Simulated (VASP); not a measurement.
Wanted: the native input for a VASP 6.6.1 run.

* Task: single point
* Functional: PBE
* Potentials or basis: VASP PAW PBE potentials, release 64 (Si, C)
* Cutoff: 600 eV
* k mesh: 4 × 4 × 4
* Occupations: gaussian, width 0.01 eV
* Spin: no spin polarisation
* Dipole correction: no
* Further INCAR settings: ALGO = Normal; EDIFF = 1e-06; NBANDS = 46

The structure of SiC lies in POSCAR:

```
SiC
1.0
    0.0000000000      4.3580000000      4.3580000000
    4.3580000000      0.0000000000      4.3580000000
    4.3580000000      4.3580000000      0.0000000000
Si C
8 8
Direct
    0.0000000000      0.0000000000      0.0000000000
    0.0000000000      0.0000000000      0.5000000000
    0.0000000000      0.5000000000      0.0000000000
    0.0000000000      0.5000000000      0.5000000000
    0.5000000000      0.0000000000      0.0000000000
    0.5000000000      0.0000000000      0.5000000000
    0.5000000000      0.5000000000      0.0000000000
    0.5000000000      0.5000000000      0.5000000000
    0.1250000000      0.1250000000      0.1250000000
    0.1250000000      0.1250000000      0.6250000000
    0.1250000000      0.6250000000      0.1250000000
    0.1250000000      0.6250000000      0.6250000000
    0.6250000000      0.1250000000      0.1250000000
    0.6250000000      0.1250000000      0.6250000000
    0.6250000000      0.6250000000      0.1250000000
    0.6250000000      0.6250000000      0.6250000000
```

One way to write it, as run:

INCAR

```
PREC = Accurate ; ENCUT = 600
EDIFF = 1E-6 ; ISMEAR = 0
SIGMA = 0.01 ; LREAL = False
LASPH = True ; NELM = 120
ALGO = Normal ; ISIF = 2
LWAVE = False ; LCHARG = False
GGA = PE ; NBANDS = 46
GGA_COMPAT = False
```

KPOINTS

```
Automatic mesh
0
Gamma
  4 4 4
```

Potentials or basis: VASP PAW PBE potentials, release 64 (Si, C).

Launch:

```bash
$ cat potpaw_PBE.64/Si/POTCAR potpaw_PBE.64/C/POTCAR > POTCAR
$ mpirun -np 1 vasp_std > vasp.out
```

It gave:

* Pressure: 3.1 GPa
* Band gap on the k mesh: 1.36 eV

Caveat: the cell stands under pressure.

It took 2.2 min on 1 thread of Intel Xeon 8481C, on a shared host, peak memory 0.35 GiB.
